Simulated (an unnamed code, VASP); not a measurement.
## Two plane-wave programs on TePtS

INCAR

```
ALGO = Normal
DIPOL = 0.5 0.5 0.299
EDIFF = 1E-6
ENCUT = 520
GGA = PE
IDIPOL = 3
ISIF = 2
ISMEAR = -1
LASPH = T
LCHARG = F
LDIPOL = T
LREAL = F
LWAVE = F
NBANDS = 18
NELM = 80
PREC = Accurate
SIGMA = 0.02
```

File KPOINTS:

```
k-points
0
Gamma
  12 12 1
```

POSCAR

```
TePtS
1.0
    3.7733890994      0.0000000000      0.0000000000
   -1.8866945497      3.2351723102      0.0000000000
    0.0000000000      0.0000000000     30.1057745008
Pt S Te
1 1 1
Direct
    0.0002160372      0.0004320743      0.3015766107
    0.3342626454      0.6685252909      0.3418158096
    0.6655213174      0.3310426348      0.2534454937
```

Input for the unnamed code:

```yaml
crystal:
  lattice:
    - [3.7733890994, 0.0, 0.0]
    - [-1.8866945497, 3.2351723102, 0.0]
    - [0.0, 0.0, 30.1057745008]
  atoms:
    - { symbol: Pt, position: [0.0002160372, 0.0004320743, 0.3015766107] }
    - { symbol: S, position: [0.3342626454, 0.6685252909, 0.3418158096] }
    - { symbol: Te, position: [0.6655213174, 0.3310426348, 0.2534454937] }
  periodic: [true, true, false]
kpoints:
  mp_grid: { grid: [12, 12, 1] }
  band_path:
    path:
      - [0.0, 0.0, 0.0]
      - [0.5, 0.0, 0.0]
      - [0.3333333333, 0.3333333333, 0.0]
      - [0.2, 0.0, 0.0]
    npoints: 1
hamiltonian:
  xc: pbe
scf:
  occupations: { method: fermi_dirac, width: 0.02 }
  n_extra_bands: 4
output:
  forces: true
  stress: true
  eigenvalues: true
```

Change from the starting cell: uniaxial_y strain -1.0%.

Alike in both runs: task single point; functional PBE; k mesh 12 × 12 × 1; occupations fermi-dirac, width 0.02 eV; no spin polarisation.

|  | VASP | unnamed code |
| --- | --- | --- |
| version | VASP 6.6.1 | unnamed code |
| potentials or method | VASP PAW PBE potentials, release 64 (Pt, S, Te) | plane waves, PAW |
| plane-wave cutoff (eV) | 520 | 420 |
| valence electrons in the cell | 22 | 40 |

The unnamed code gave:

| Quantity | Value |
| --- | --- |
| gap on the k mesh at the Fermi level (eV) | 0.89 |
| rms of the force components (eV/Å) | 0.115 |

Which values does VASP return?

gap on the k mesh at the Fermi level (eV): 0.88; rms of the force components (eV/Å): 0.104.

Atom by atom the forces differ by 0.016 eV/Å (rms over components). With one functional, cell and mesh, what is left measures potentials, basis and numerics. VASP's potentials hold 22 valence electrons a cell and the unnamed code's 40, so a difference there can come from the potentials and not from the codes.

Neither program's run includes spin-orbit coupling.

Run times:

|  | unnamed code | VASP |
| --- | --- | --- |
| wall time | 12 s | not given |
| run on | 4 threads | 1 core |
| processor | Arm Neoverse V2 | Intel Xeon 8259CL |
| launch command | `dft run input.yaml --threads 4 --pin off --max-ram 5529MiB --backend cpu --events-out ev --progress --plain --runs-dir out` | `mpirun -np 1 vasp_std > vasp.out` |

Each time is that of a single run on a shared host, so it is rough. A time includes anything else that the run computed. The unnamed code was a development build. These times show the scale of the cost.
